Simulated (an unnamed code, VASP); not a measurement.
Two plane-wave programs on Na

Contents of INCAR:

```
SYSTEM = Na
PREC = Accurate
ENCUT = 520
EDIFF = 1E-6
ISMEAR = -1
SIGMA = 0.1
LREAL = .FALSE.
LASPH = .TRUE.
NELM = 80
ALGO = Normal
ISIF = 2
LWAVE = .FALSE.
LCHARG = .TRUE.
GGA = RP
LELF = .TRUE.
LVHAR = .TRUE.
NBANDS = 14
```

File KPOINTS:

```
Automatic mesh
0
G
  11 11 11
  0 0 0
```

The input POSCAR:

```
Na
1.0
   -4.3102143108      4.3191574930      1.7802283101
    4.3191574930     -4.3102143108      1.7802283101
    2.2638849606      2.2638849606     -1.7638488556
Na
2
Direct
    0.0002289164      0.9997710836      0.0000000000
    0.7497710836      0.2502289164      0.5000000000
```

Input for the unnamed code:

```yaml
crystal:
  lattice:
    - [-4.3102143108, 4.319157493, 1.7802283101]
    - [4.319157493, -4.3102143108, 1.7802283101]
    - [2.2638849606, 2.2638849606, -1.7638488556]
  atoms:
    - { symbol: Na, position: [0.0002289164, 0.9997710836, 0.0] }
    - { symbol: Na, position: [0.7497710836, 0.2502289164, 0.5] }
hamiltonian:
  xc: rpbe
  pseudopotentials:
    kind: paw
    paw:
      Na: "pseudopotentials/Na.paw"
basis:
  ecutwfc: 420
  fft_grid_basis: typed
kpoints:
  mp_grid: { grid: [11, 11, 11], shift: [0, 0, 0] }
magnetization:
  spin_polarized: false
scf:
  occupations: { method: fermi_dirac, width: 0.1 }
  lower_state_search: "off"
output:
  stress: true
  write_density: true
  write_potential: true
  elf: true
  volumetric_format: npy
```

Alike in both runs: task single point; functional RPBE; k mesh 11 × 11 × 11; occupations fermi-dirac, width 0.1 eV; no spin polarisation.

```csv
,VASP,unnamed code
version,VASP 6.6.1,unnamed code
potentials or method,"VASP PAW PBE potentials, release 64 (Na_pv)","plane waves (420 eV) with PAW, scalar-relativistic"
plane-wave cutoff (eV),520,420
valence electrons in the cell,14,18
```

```tsv
	VASP	unnamed code	unnamed code less VASP
pressure (GPa)	1.1	1.1	+0.01
traceless stress, the component that is largest in VASP (GPa)	-0.13	-0.13	+0.002
```

VASP's potentials were made for PBE, not for RPBE. VASP's potentials hold 14 valence electrons a cell and the unnamed code's 18, so a difference there can come from the potentials and not from the codes.
